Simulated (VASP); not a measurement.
Crystal: Ag.

```
Ag
1.0
    -1.62298    1.62298    1.62298
     1.62298   -1.62298    1.62298
     1.62298    1.62298   -1.62298
Ag
1
Direct
  0.00000 0.00000 0.00000
```

This isn't the form of Ag at room conditions, which is fcc.

- Program: VASP 6.6.1
- Task: relaxation of cell and atoms
- Functional: LDA
- Potentials or basis: VASP PAW LDA potentials, release 64 (Ag)
- Cutoff: 500 eV
- k mesh: 18 × 18 × 18
- Occupations: gaussian, width 0.1 eV
- Spin: no spin polarisation

At the start: pressure -6.5 GPa; volume 17.10 Å³/atom.

Question: How do energy, volume and symmetry change on relaxing?

Answer: Over 6 steps the energy falls by 21.2 meV/atom and the volume is 16.13 Å³/atom (-5.7 %); space group Im-3m (No. 229, to 0.1 Å) before and after.

Step by step:
| step | energy change (eV) | largest force (eV/Å) | pressure (GPa) | volume (Å³) |
| --- | --- | --- | --- | --- |
| 1 | 0.0000 | 0.0000 | -6.53 | 17.10 |
| 2 | -0.0074 | 0.0000 | 6.65 | 15.43 |
| 3 | -0.0212 | 0.0000 | -0.04 | 16.13 |
| 4 | -0.0212 | 0.0000 | 0.11 | 16.11 |
| 5 | -0.0212 | 0.0000 | -0.06 | 16.14 |
| 6 | -0.0212 | 0.0000 | -0.01 | 16.13 |

Final structure:
```
Ag
1.0
    -1.59166    1.59166    1.59166
     1.59166   -1.59166    1.59166
     1.59166    1.59166   -1.59166
Ag
1
Direct
  0.00000 0.00000 0.00000
```

Time and hardware: the LDA cell relaxation behind this needed 71 s of wall time on one MPI rank of Intel Xeon (Emerald Rapids). Command: `mpirun -np 1 vasp_std > vasp.out`. The host was shared with other jobs.
